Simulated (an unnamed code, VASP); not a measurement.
## Sb2P3H in VASP and in the unnamed code

Contents of INCAR:

```
SYSTEM = Sb2P3H
PREC = Accurate
ENCUT = 600
EDIFF = 1E-6
ISMEAR = 0
SIGMA = 0.1
LREAL = .False.
LASPH = .True.
NELM = 100
ALGO = Normal
ISIF = 3
LWAVE = .False.
LCHARG = .False.
GGA = PE
IBRION = 2
NSW = 90
EDIFFG = -0.04
```

Contents of KPOINTS:

```
regular mesh
0
Gamma
  6 6 4
  0 0 0
```

POSCAR

```
Sb2P3H
1.0
    4.6607148100      0.0000000000      0.0000000000
   -2.3303574000      4.0362974200      0.0000000000
    0.0000000000      0.0000000000      7.3923612900
Sb H P
2 1 3
Direct
    0.3333333300      0.6666666700      0.2492527400
    0.6666666700      0.3333333300      0.7507472600
    0.0000000000      0.0000000000      0.0000000000
    0.3333333300      0.6666666700      0.6510112900
    0.6666666700      0.3333333300      0.3489887100
    0.0000000000      0.0000000000      0.5000000000
```

Input for the unnamed code:

```yaml
crystal:
  lattice:
    - [4.66071481, 0.0, 0.0]
    - [-2.3303574, 4.03629742, 0.0]
    - [0.0, 0.0, 7.39236129]
  atoms:
    - { symbol: Sb, position: [0.33333333, 0.66666667, 0.24925274] }
    - { symbol: Sb, position: [0.66666667, 0.33333333, 0.75074726] }
    - { symbol: H, position: [0.0, 0.0, 0.0] }
    - { symbol: P, position: [0.33333333, 0.66666667, 0.65101129] }
    - { symbol: P, position: [0.66666667, 0.33333333, 0.34898871] }
    - { symbol: P, position: [0.0, 0.0, 0.5] }
basis:
  ecutwfc: 420
kpoints:
  mp_grid: { grid: [6, 6, 4] }
hamiltonian:
  xc: pbe
scf:
  occupations: { method: gaussian, width: 0.1 }
  lower_state_search: "off"
output:
  forces: true
  stress: true
  eigenvalues: true
relax:
  adjacent_minimum: "off"
  f_tol: 0.04
  max_steps: 70
  cell: { stress_tol: 0.4 }
```

Change from the starting cell: species swapped into the Li3YSb2 type (P-3m1, No. 164).

Alike in both runs: task relaxation of cell and atoms; functional PBE; k mesh 6 × 6 × 4; occupations gaussian, width 0.1 eV; no spin polarisation.

|  | VASP | unnamed code |
| --- | --- | --- |
| version | VASP 6.6.1 | unnamed code |
| potentials or method | VASP PAW PBE potentials, release 64 (Sb, H, P), cutoff 600 eV | scalar-relativistic, plane waves, PAW |
| valence electrons in the cell | 26 | 46 |

```tsv
	VASP	unnamed code	unnamed code less VASP
gap on the k mesh at the Fermi level, each at its own relaxed structure (eV)	none	none	-
relaxed volume (Å³/atom)	17.67	17.73	+0.059
relaxed cell length with the largest relative difference (Å)	4.482	4.496	+0.0146
```

A gap of «none» marks a metal or a gap that the smearing closes. VASP's potentials hold 26 valence electrons a cell and the unnamed code's 46, so a difference there can come from the potentials and not from the codes.

Spin-orbit coupling is off throughout. Noted on VASP's run: the volume moved by over 15 %.

Time and hardware:

|  | VASP | unnamed code |
| --- | --- | --- |
| wall time | not given | 100 s |
| run on | 1 core | 1 thread |
| processor | virtual AMD Turin | Arm Neoverse N1 |
| launch command | `mpirun -np 1 vasp_std > vasp.out` | `dft run input.yaml --threads 1 --pin off --max-ram 2560MiB --backend cpu --events-out ev --progress --plain --runs-dir out` |

Each run was timed once on a shared host, so it is rough. The unnamed code's time covers its whole relaxation, of 8 steps. The unnamed code was a development build. These times show the scale of the cost.
